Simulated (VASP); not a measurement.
# Sn8HO16 (a cell with a defect) in VASP: a series of runs

Sn8HO16 (a cell with a defect) is run at these levels: PBE; tasks: single point.

Program: VASP 6.6.1. These are calculated values, not measurements. Logs are shortened: lines on timing, memory, paths and dates and some standing lists are left out, and cuts for length are marked.

**1. The cell of the first run**

The cell holds a defect, 25 atoms: a = 6.827 Å, b = 6.827 Å, c = 6.476 Å, α = 90.00°, β = 90.00°, γ = 90.00°.

**2. Single point, PBE**

Contents of INCAR:

```
SYSTEM = Sn8HO16
PREC = Accurate ; ENCUT = 520
EDIFF = 1E-6 ; ISMEAR = -1
SIGMA = 0.01 ; LREAL = .False.
LASPH = .True. ; NELM = 120
ALGO = Normal ; ISIF = 2
LWAVE = .False. ; LCHARG = .False.
GGA = PE ; NBANDS = 122
NELECT = 208.0 ; GGA_COMPAT = .False.
```

Contents of KPOINTS:

```
Automatic mesh
0
Gamma
  1 1 1
  0 0 0
```

Contents of POSCAR:

```
Sn8HO16
1.0
    4.8274600300      4.8274600300      0.0000000000
   -4.8274600300      4.8274600300      0.0000000000
    0.0000000000      0.0000000000      6.4759066800
Sn O H
8 16 1
Direct
   -0.0042138101      0.4978990991      0.2466474702
    0.5061933159      0.0002678427      0.2466517939
    0.0061700148     -0.0035821115      0.0048546098
    0.4949108817      0.4994045492     -0.0020332288
   -0.0091315101      0.5232805625      0.7466625507
    0.5100843890     -0.0075509688      0.7466576093
    0.0061447427     -0.0035462748      0.4884478972
    0.4949236214      0.4993696447      0.4953423757
   -0.0255087560      0.8031734030      0.2466700153
    0.4748806796      0.3064629206      0.2466473158
    0.0255090667      0.1919955824      0.2466405214
    0.5266797621      0.6936435474      0.2466737214
    0.3119078129     -0.0246321045     -0.0038487275
    0.8033769261      0.4736913378     -0.0068228284
    0.1875587772      0.5290646601     -0.0039949618
    0.7013287482      0.0282971789     -0.0051429092
   -0.0232840871      0.8245037712      0.7466437117
    0.4510676394      0.3004486813      0.7466665656
    0.0559554089      0.2061979786      0.7466568372
    0.5296462289      0.6877069886      0.7466403145
    0.3118931054     -0.0246167755      0.4971577200
    0.8033956731      0.4736866770      0.5001290414
    0.1875697560      0.5290041728      0.4973050353
    0.7013093799      0.0283430622      0.4984532915
    0.2023774395      0.2291082667     -0.2533520140
```

Potentials or basis: VASP PAW PBE potentials, release 64 (Sn_d, O, H).

Started as:

```
> cat potpaw_PBE.64/Sn_d/POTCAR potpaw_PBE.64/O/POTCAR potpaw_PBE.64/H/POTCAR > POTCAR
> mpirun -np 1 vasp_gam > vasp.out
```

OUTCAR:

```text
SYSTEM = Sn8HO16
   PREC = Accurate
   ENCUT = 520
   EDIFF = 1E-6
   ISMEAR = -1
   LREAL = .False.
   LASPH = .True.
   NELM = 120
   ISIF = 2
   GGA = PE
   NELECT = 208.0

 ion  position               nearest neighbor table
   1  0.996  0.498  0.247-   9 2.09  15 2.10  23 2.10  11 2.10  22 2.11  14 2.11   5 3.24   5 3.24
                             3 3.75   7 3.75
   2  0.506  0.000  0.247-  12 2.10  10 2.10  13 2.10  21 2.10  24 2.11  16 2.11   6 3.24   6 3.24
                             7 3.76   3 3.76   3 3.76   7 3.76
   3  0.006  0.996  0.005-  17 2.05   9 2.06  11 2.06  13 2.09  16 2.09  19 2.23   7 3.13   7 3.34
                             5 3.64   1 3.75   2 3.76   2 3.76
   4  0.495  0.499  0.998-  10 2.09  20 2.09  12 2.10  15 2.11  14 2.11  18 2.14   8 3.22   8 3.25
                             6 3.74
   5  0.991  0.523  0.747-  17 2.06  14 2.07  22 2.07  15 2.10  23 2.10  19 2.21   1 3.24   1 3.24
                             3 3.64   7 3.64
   6  0.510  0.992  0.747-  20 2.08  24 2.09  16 2.09  13 2.11  21 2.11  18 2.14   2 3.24   2 3.24
                             4 3.74   8 3.74
   7  0.006  0.996  0.488-  17 2.05   9 2.06  11 2.06  21 2.09  24 2.09  19 2.23   3 3.13   3 3.34
                             5 3.64   1 3.75   2 3.76   2 3.76
   8  0.495  0.499  0.495-  10 2.08  20 2.09  12 2.10  23 2.11  22 2.11  18 2.14   4 3.22   4 3.25
                             6 3.74
   9  0.974  0.803  0.247-   7 2.06   3 2.06   1 2.09
  10  0.475  0.306  0.247-   8 2.08   4 2.09   2 2.10
  11  0.026  0.192  0.247-   7 2.06   3 2.06   1 2.10
  12  0.527  0.694  0.247-   8 2.10   4 2.10   2 2.10
  13  0.312  0.975  0.996-   3 2.09   2 2.10   6 2.11
  14  0.803  0.474  0.993-   5 2.07   1 2.11   4 2.11
  15  0.188  0.529  0.996-   1 2.10   5 2.10   4 2.11
  16  0.701  0.028  0.995-   6 2.09   3 2.09   2 2.11
  17  0.977  0.825  0.747-   3 2.05   7 2.05   5 2.06
  18  0.451  0.300  0.747-   8 2.14   4 2.14   6 2.14
  19  0.056  0.206  0.747-  25 1.01   5 2.21   7 2.23   3 2.23
  20  0.530  0.688  0.747-   6 2.08   8 2.09   4 2.09
  21  0.312  0.975  0.497-   7 2.09   2 2.10   6 2.11
  22  0.803  0.474  0.500-   5 2.07   1 2.11   8 2.11
  23  0.188  0.529  0.497-   1 2.10   5 2.10   8 2.11
  24  0.701  0.028  0.498-   6 2.09   7 2.09   2 2.11
  25  0.202  0.229  0.747-  19 1.01

  LATTYP: Found a simple tetragonal cell.
 ALAT       =     6.8270594462
 C/A-ratio  =     0.9485645659

  Lattice vectors:

 A1 = (   4.8274600300,   4.8274600300,   0.0000000000)
 A2 = (  -4.8274600300,   4.8274600300,   0.0000000000)
 A3 = (   0.0000000000,   0.0000000000,   6.4759066800)

Analysis of symmetry for initial positions (statically):
=====================================================================
 Subroutine PRICEL returns:
 Original cell was already a primitive cell.

[... 152 lines left out ...]
   TEBEG  =    0.0;   TEEND  =   0.0 temperature during run
   PSTRESS=    0.0 pullay stress
   NELECT =     208.0000    total number of electrons
   NUPDOWN=      -1.0000    fix difference up-down
   EMIN   =  10.00;   EMAX   =-10.00  energy-range for DOS
   EFERMI =   0.00;   METHOD = LEGACY
   ISMEAR =    -1;   SIGMA  =   0.01  broadening in eV -4-tet -1-fermi 0-gaus
   EFERMI_NEDOS =   21; number of points for ismear=-14 and -15
   IALGO  =     38    algorithm
   IMIX   =      4    mixing-type and parameters
     AMIX     =   0.40;   BMIX     =  1.00
     AMIX_MAG =   1.60;   BMIX_MAG =  1.00
  volume/ion in A,a.u.               =      12.07        81.48
  Fermi-wavevector in a.u.,A,eV,Ry     =   1.446017  2.732575 28.449294  2.090964
  Thomas-Fermi vector in A             =   2.564133
   LORBIT       =      0    0 simple, 1 ext, 2 COOP (PROOUT), +10 PAW based schemes
   GGA     = PE    functional components
   LHFCALC =     F    Hartree Fock is set to
   AEXX    =    0.0000 exact exchange contribution
   IVDW    =     0    specifies the selected vdW correction
   LEPSILON=     F    determine dielectric tensor
   LRPA    =     F    only Hartree local field effects (RPA)
 non-spin polarized calculation
  energy-cutoff  :      520.00
  volume of cell :      301.83
 maximum number of plane-waves:      4061
 NGX is ok and might be reduce to    50

 number of electron     208.0000009 magnetization

 Free energy of the ion-electron system (eV)
  ---------------------------------------------------
  ext. energy  EPLUGINS =         0.00000000
  ---------------------------------------------------
  free energy    TOTEN  =      -157.11043225 eV

  energy without entropy =     -157.11043225  energy(sigma->0) =     -157.11043225

 E-fermi :   5.6386     XC(G=0): -10.9601

 val. band max:        5.3760483653   @ k =   0.0000   0.0000   0.0000
 cond. band min:       6.3246046776   @ k =   0.0000   0.0000   0.0000
 fundamental gap:      0.9485563124
 Fermi energy:         5.6386239766

 k-point     1 :       0.0000    0.0000    0.0000
  band No.  band energies     occupation
      1     -15.5279      2.00000
      2     -15.4719      2.00000
      3     -15.1332      2.00000
      4     -15.1138      2.00000
      5     -15.1089      2.00000
      6     -15.0528      2.00000
[... 108 lines left out ...]
    115      12.5901      0.00000
    116      12.6613      0.00000
 [bands above 116 left out]

------------------------ aborting loop because EDIFF is reached ----------------------------------------

  FORCE on cell =-STRESS in cart. coord.  units (eV):
  Direction    XX          YY          ZZ          XY          YZ          ZX
  --------------------------------------------------------------------------------------
  -------------------------------------------------------------------------------------
  Total       -7.0335846    -13.5838031     -9.9000355     -3.7587718     -0.0000941      0.0000022
  in kB      -37.3352746    -72.1047721    -52.5508065    -19.9520990     -0.0004996      0.0000116
  external PRESSURE =     -53.9969511 kB  Pullay stress =       0.0000000 kB

 VOLUME and BASIS-vectors are now :
 -----------------------------------------------------------------------------
  energy-cutoff  :      520.00
  volume of cell :      301.83
      direct lattice vectors                 reciprocal lattice vectors
     4.827460030  4.827460030  0.000000000     0.103574136  0.103574136  0.000000000
    -4.827460030  4.827460030  0.000000000    -0.103574136  0.103574136  0.000000000
     0.000000000  0.000000000  6.475906680     0.000000000  0.000000000  0.154418532

 POSITION                                       TOTAL-FORCE (eV/Angst)
 -----------------------------------------------------------------------------------
      2.40353      7.21071      1.59727        -0.005331     -0.002153      0.002191
      2.44234      2.44492      1.59729         0.001226      0.009418      0.001139
     -4.78038      4.83995      0.03144        -0.008707      0.001601     -0.011322
     -0.02169      4.80002      6.46274         0.010381     -0.001468      0.003866
      2.25726      7.30949      4.83532        -0.006964     -0.013008     -0.001929
     -2.32860      7.25342      4.83528         0.014262      0.003058     -0.000426
[... 17 lines left out ...]
      3.24872      3.52237      3.22794         0.008195      0.023913     -0.000345
     -0.12904      2.08298      4.83522         0.050452      0.062936     -0.000040
 -----------------------------------------------------------------------------------
    total drift:                                0.001224      0.000086     -0.001607

  FREE ENERGIE OF THE ION-ELECTRON SYSTEM (eV)
  ---------------------------------------------------
  free  energy   TOTEN  =      -157.1104322500 eV

  energy  without entropy=     -157.1104322500  energy(sigma->0) =     -157.11043225
```

OSZICAR:

```text
N       E                     dE             d eps       ncg     rms          rms(c)
DAV:   1     0.489322365627E+04    0.48932E+04   -0.91202E+04   300   0.318E+03
DAV:   2     0.123830671195E+04   -0.36549E+04   -0.34430E+04   252   0.101E+03
DAV:   3    -0.105617184528E+02   -0.12489E+04   -0.11709E+04   284   0.365E+02
DAV:   4    -0.174150841864E+03   -0.16359E+03   -0.16066E+03   296   0.147E+02
DAV:   5    -0.181317159430E+03   -0.71663E+01   -0.70726E+01   288   0.308E+01    0.306E+01
DAV:   6    -0.156612387391E+03    0.24705E+02   -0.97857E+01   376   0.682E+01    0.111E+01
DAV:   7    -0.157198629233E+03   -0.58624E+00   -0.96883E+00   264   0.961E+00    0.656E+00
DAV:   8    -0.157166733341E+03    0.31896E-01   -0.13705E+00   336   0.606E+00    0.169E+00
DAV:   9    -0.157102942183E+03    0.63791E-01   -0.36461E-01   352   0.405E+00    0.320E-01
DAV:  10    -0.157109214508E+03   -0.62723E-02   -0.42651E-02   280   0.826E-01    0.245E-01
DAV:  11    -0.157110179121E+03   -0.96461E-03   -0.19317E-03   360   0.267E-01    0.141E-01
DAV:  12    -0.157110419617E+03   -0.24050E-03   -0.20295E-03   352   0.232E-01    0.397E-02
DAV:  13    -0.157110426580E+03   -0.69628E-05   -0.17215E-04   304   0.703E-02    0.164E-02
DAV:  14    -0.157110430684E+03   -0.41034E-05   -0.64642E-05   312   0.289E-02    0.852E-03
DAV:  15    -0.157110432473E+03   -0.17900E-05   -0.77139E-06   264   0.125E-02    0.503E-03
DAV:  16    -0.157110432250E+03    0.22347E-06   -0.32314E-06   224   0.110E-02
   1 F= -.15711043E+03 E0= -.15711043E+03  d E =-.215284E-11
```

It took 74 s on 1 thread of Intel Xeon 8481C, shared host; peak memory 0.33 GiB.

What came out:

* Free energy: -157.1104 eV
* Largest force: 0.081 eV/Å

Forces on the atoms (eV/Å):
```
Sn  -0.005 -0.002  0.002
Sn   0.001  0.009  0.001
Sn  -0.009  0.002 -0.011
Sn   0.010 -0.001  0.004
Sn  -0.007 -0.013 -0.002
Sn   0.014  0.003  0.000
Sn  -0.007  0.002  0.013
Sn   0.009 -0.002 -0.003
O    0.021 -0.033 -0.001
O    0.017 -0.025 -0.001
O   -0.023  0.031  0.000
O   -0.011  0.018 -0.001
O   -0.012 -0.017 -0.003
O   -0.007 -0.022  0.002
O    0.009  0.011 -0.008
O    0.007  0.023  0.000
O   -0.004 -0.004  0.000
O   -0.011 -0.025  0.000
O   -0.034 -0.032  0.000
O   -0.005  0.017  0.001
O   -0.012 -0.016  0.003
O   -0.008 -0.023 -0.001
O    0.008  0.011  0.008
O    0.008  0.024  0.000
H    0.050  0.063  0.000
```

Caveat: the k points lie up to 0.97 Å⁻¹ apart, too coarse for converged energies, forces and pressures; the cell carries a net charge on a neutralising background, which shifts energy and pressure; the cell is charged against a uniform background, so pressure and absolute levels hang on convention; spin-orbit coupling is left out, which moves the levels of the heavy elements.

**3. Single point, PBE**

Contents of INCAR:

```
  ALGO = Normal
  EDIFF = 1E-6
  ENCUT = 520
  GGA = PE
  GGA_COMPAT = False
  ISIF = 2
  ISMEAR = -1
  LASPH = True
  LCHARG = True
  LELF = True
  LREAL = False
  LVHAR = True
  LWAVE = False
  NBANDS = 122
  NELECT = 208.0
  NELM = 120
  PREC = Accurate
  SIGMA = 0.01
```

Contents of KPOINTS:

```
k-points
0
Gamma
  1 1 1
```

Contents of POSCAR:

```
Sn8HO16
1.0
    4.8274600300      4.8274600300      0.0000000000
   -4.8274600300      4.8274600300      0.0000000000
    0.0000000000      0.0000000000      6.4759066800
Sn O H
8 16 1
Direct
   -0.0090502044      0.5233411534      0.2452539974
    0.5101834059     -0.0077809034      0.2451817295
    0.0063242367     -0.0035476213     -0.0129838190
    0.4947550027      0.4992774637     -0.0060860976
   -0.0046667398      0.4979366965      0.7452442165
    0.5064785591      0.0002487851      0.7451980454
    0.0063170901     -0.0034764659      0.5034595403
    0.4947385344      0.4992810888      0.4966073724
   -0.0230706208      0.8246014416      0.2452482839
    0.4504745739      0.3003755580      0.2452388644
    0.0560909875      0.2063913515      0.2452590932
    0.5297165557      0.6877255284      0.2452658876
    0.3119906722     -0.0246339688     -0.0044242453
    0.8031866605      0.4736398615     -0.0011447046
    0.1873743116      0.5291115792     -0.0042607161
    0.7015843692      0.0282437346     -0.0029350330
   -0.0256007298      0.8032465263      0.7452012882
    0.4751993773      0.3062718263      0.7452578054
    0.0255338209      0.1921344753      0.7452775709
    0.5264770675      0.6935425626      0.7452347970
    0.3120000975     -0.0245773138      0.4948315592
    0.8031945321      0.4737196136      0.4916826566
    0.1874023802      0.5289737220      0.4947455481
    0.7015292678      0.0283363299      0.4933000363
    0.2025346650      0.2293479372      0.2454127396
```

Potentials or basis: VASP PAW PBE potentials, release 64 (Sn_d, O, H).

Started as:

```
> cat potpaw_PBE.64/Sn_d/POTCAR potpaw_PBE.64/O/POTCAR potpaw_PBE.64/H/POTCAR > POTCAR
> mpirun -np 1 vasp_gam > vasp.out
```

Wall time 80 s (1 thread of Intel Xeon (Emerald Rapids), shared host); peak memory 0.33 GiB.

The run converged. Its results:

* Free energy: -157.1106 eV
* Largest force: 0.088 eV/Å

Forces on the atoms (eV/Å):
```
Sn  -0.013 -0.023  0.000
Sn  -0.008  0.013  0.001
Sn  -0.009  0.011  0.017
Sn   0.003 -0.001  0.001
Sn   0.001  0.008  0.001
Sn   0.004 -0.001  0.000
Sn  -0.010  0.008 -0.017
Sn   0.007  0.000 -0.003
O    0.000 -0.007  0.001
O    0.001 -0.015  0.000
O   -0.033 -0.049  0.001
O    0.006 -0.002 -0.002
O   -0.003 -0.010  0.009
O   -0.006 -0.018 -0.002
O    0.011  0.016  0.011
O   -0.005  0.011  0.000
O    0.019 -0.035  0.001
O    0.006 -0.018  0.000
O   -0.018  0.024 -0.002
O   -0.008  0.022  0.001
O   -0.005 -0.013 -0.009
O   -0.005 -0.020  0.000
O    0.008  0.015 -0.010
O    0.000  0.015  0.004
H    0.056  0.068 -0.003
```

Levels at points of the mesh, in eV from the Fermi level:
```
           k point  band 101  band 102  band 103  band 104  band 105  band 106  band 107  band 108
(0.00, 0.00, 0.00)     -0.62     -0.57     -0.52     -0.25      0.69      4.09      4.22      4.27
```

Caveat: the k points lie up to 0.97 Å⁻¹ apart, too coarse for converged energies, forces and pressures; the cell carries a net charge on a neutralising background, which shifts energy and pressure; the cell is charged against a uniform background, so pressure and absolute levels hang on convention; spin-orbit coupling is left out, which moves the levels of the heavy elements.

**4. Single point, PBE, collinear spin**

Contents of INCAR:

```
SYSTEM = Sn8HO16
  ALGO = Normal
  EDIFF = 1E-6
  ENCUT = 520
  GGA = PE
  GGA_COMPAT = .FALSE.
  ISIF = 2
  ISMEAR = -1
  ISPIN = 2
  LASPH = .TRUE.
  LCHARG = .TRUE.
  LELF = .TRUE.
  LORBIT = 11
  LREAL = .FALSE.
  LVHAR = .TRUE.
  LWAVE = .FALSE.
  MAGMOM = 0.02 0.02 0.03 0.02 0.03 0.03 0.03 0.02 0.02 0.03 0.01 0.03 0.03 0.03 0.02 0.02 0.02 0.03 0.02 0.03 0.03 0.03 0.02 0.02 0
  NBANDS = 126
  NELM = 200
  NUPDOWN = 1.0
  PREC = Accurate
  SIGMA = 0.01
```

Contents of KPOINTS:

```
k-points
0
G
  1 1 1
  0 0 0
```

Contents of POSCAR:

```
Sn8HO16
1.0
    4.8274600300      4.8274600300      0.0000000000
   -4.8274600300      4.8274600300      0.0000000000
    0.0000000000      0.0000000000      6.4759066800
Sn O H
8 16 1
Direct
   -0.0086767548      0.5238293691      0.2452572178
    0.5103283544     -0.0072186514      0.2452754176
    0.0071278367     -0.0025211137     -0.0129251728
    0.4948436324      0.4994955586     -0.0061141340
   -0.0047232720      0.4986124090      0.7452573166
    0.5075447988      0.0005004592      0.7452765917
    0.0071368882     -0.0025416168      0.5034888919
    0.4948576179      0.4995113127      0.4966588138
   -0.0196751420      0.8243802401      0.2452756166
    0.4518227444      0.2999071129      0.2452843058
    0.0583238340      0.2087381000      0.2452707145
    0.5259595004      0.6888161011      0.2452668661
    0.3119686121     -0.0209470427     -0.0047907627
    0.8023408813      0.4767847371     -0.0008835177
    0.1883260547      0.5265623706     -0.0044693517
    0.7030396764      0.0260662244     -0.0022903657
   -0.0225665185      0.8030327027      0.7452923687
    0.4799532669      0.3058722345      0.7452630683
    0.0222911581      0.1938478599      0.7452700937
    0.5234279145      0.6946432080      0.7452801840
    0.3119676796     -0.0209113286      0.4953405595
    0.8023506585      0.4767647974      0.4914067861
    0.1883324361      0.5266521369      0.4949911020
    0.7030403676      0.0260040826      0.4928483727
    0.2053527794      0.2315984030      0.2452869517
```

Started as:

```
> cat potpaw_PBE.64/Sn_d/POTCAR potpaw_PBE.64/O/POTCAR potpaw_PBE.64/H/POTCAR > POTCAR
> mpirun -np 1 vasp_gam > vasp.out
```

Wall time 2.7 min (1 thread of Intel Xeon (Emerald Rapids), shared host); peak memory 0.45 GiB.

The run converged. Its results:

- Free energy: -150.8157 eV
- Pressure: 5.4 GPa
- Largest force: 0.092 eV/Å
- Net moment: 1.00 μB per cell
- Site moments: Sn +0.06, +0.07 (each value once); O +0.02, +0.03, +0.01 (each value once); H +0.00 μB
- Valence electrons inside the program's atomic spheres: Sn 12.26, 12.25, 12.27, 12.23, 12.22 (each value once); O 5.07, 5.03, 5.13, 5.05, 5.04 (each value once); H 0.67

Forces on the atoms (eV/Å):
```
Sn  -0.003 -0.006  0.000
Sn   0.004 -0.002  0.000
Sn  -0.005  0.002  0.012
Sn   0.000  0.001  0.000
Sn  -0.007 -0.001  0.001
Sn   0.006  0.006  0.000
Sn  -0.005  0.002 -0.012
Sn   0.000  0.000  0.000
O   -0.005 -0.004 -0.001
O   -0.005 -0.027 -0.001
O   -0.032 -0.050  0.001
O    0.000  0.013  0.000
O   -0.008 -0.010  0.009
O   -0.006 -0.023 -0.002
O    0.012  0.015  0.006
O    0.000  0.015  0.000
O    0.018 -0.031 -0.001
O    0.012 -0.020  0.000
O   -0.022  0.030  0.000
O   -0.009  0.019  0.000
O   -0.007 -0.010 -0.009
O   -0.006 -0.023  0.002
O    0.013  0.014 -0.005
O    0.000  0.015  0.000
H    0.053  0.074  0.000
```

Stress tensor (GPa, compression positive):
```
 6.42 -1.91  0.00
-1.91  3.21  0.00
 0.00  0.00  6.63
```

Caveat: the k points lie up to 0.97 Å⁻¹ apart, too coarse for converged energies, forces and pressures; spin-orbit coupling is left out, which moves the levels of the heavy elements; the total moment is fixed, so each spin has its own Fermi level and the state may be an excited one.

(Part 1 of 2 ends here.)
